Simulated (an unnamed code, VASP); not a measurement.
GaOs4: VASP beside the unnamed code

File INCAR:

```
ALGO = Fast
EDIFF = 1E-6
EDIFFG = -0.01
ENCUT = 600
GGA = PE
IBRION = 2
ISIF = 3
ISMEAR = 0
LASPH = True
LCHARG = False
LREAL = False
LWAVE = False
NELM = 60
NSW = 100
PREC = Accurate
SIGMA = 0.1
```

Contents of KPOINTS:

```
k-points
0
Gamma
  6 6 12
```

File POSCAR:

```
GaOs4
1.0
    3.8892545209     -3.9033345452      0.0000000000
    3.8892545209      3.9033345452      0.0000000000
    0.0000000000      0.0000000000      2.7125270418
Ga Os
1 4
Direct
    0.0000000000      0.0000000000      0.5000000000
    0.2853163508      0.7146836492      0.0000000000
    0.7146836492      0.2853163508      0.0000000000
    0.6815274459      0.6815274459      0.5000000000
    0.3184725541      0.3184725541      0.5000000000
```

Input for the unnamed code:

```yaml
crystal:
  lattice:
    - [3.8892545209, -3.9033345452, 0.0]
    - [3.8892545209, 3.9033345452, 0.0]
    - [0.0, 0.0, 2.7125270418]
  atoms:
    - { symbol: Ga, position: [0.0, 0.0, 0.5] }
    - { symbol: Os, position: [0.2853163508, 0.7146836492, 0.0] }
    - { symbol: Os, position: [0.7146836492, 0.2853163508, 0.0] }
    - { symbol: Os, position: [0.6815274459, 0.6815274459, 0.5] }
    - { symbol: Os, position: [0.3184725541, 0.3184725541, 0.5] }
basis:
  ecutwfc: 420
kpoints:
  mp_grid: { grid: [6, 6, 12] }
hamiltonian:
  xc: pbe
scf:
  occupations: { method: gaussian, width: 0.1 }
output:
  forces: true
  stress: true
  eigenvalues: true
  write_density: true
  write_potential: true
  elf: true
  volumetric_format: npy
relax:
  adjacent_minimum: "off"
  f_tol: 0.01
  max_steps: 80
  cell: { stress_tol: 0.05 }
```

Alike in both runs: task relaxation of cell and atoms; functional PBE; k mesh 6 × 6 × 12; occupations gaussian, width 0.1 eV; no spin polarisation.

|  | VASP | unnamed code |
| --- | --- | --- |
| version | VASP 6.6.1 | unnamed code |
| potentials or method | VASP PAW PBE potentials, release 64 (Ga_d, Os) | scalar-relativistic, plane waves, PAW |
| plane-wave cutoff (eV) | 600 | 420 |
| valence electrons in the cell | 45 | 77 |

```csv
,VASP,unnamed code,unnamed code less VASP
"gap on the k mesh at the Fermi level, each at its own relaxed structure (eV)",none,none,-
relaxed volume (Å³/atom),16.52,16.51,-0.009
relaxed length of the cell vector where the two differ most in proportion (Å),5.514,5.512,-0.0021
```

A gap of «none» marks a metal or a gap that the smearing closes. VASP's potentials hold 45 valence electrons a cell and the unnamed code's 77, so a difference there can come from the potentials and not from the codes.

Neither program's run includes spin-orbit coupling.

Cost of the runs:

- unnamed code: 235 s of wall time on 1 thread of an Intel Xeon at 2.7 GHz, started by `dft run input.yaml --threads 1 --pin off --max-ram 2560MiB --backend cpu --events-out ev --progress --plain --runs-dir out`.

Each time is that of a single run on a shared host, so it is rough. The unnamed code's time covers its whole relaxation, of 12 steps. The unnamed code was a development build. These times show the scale of the cost.
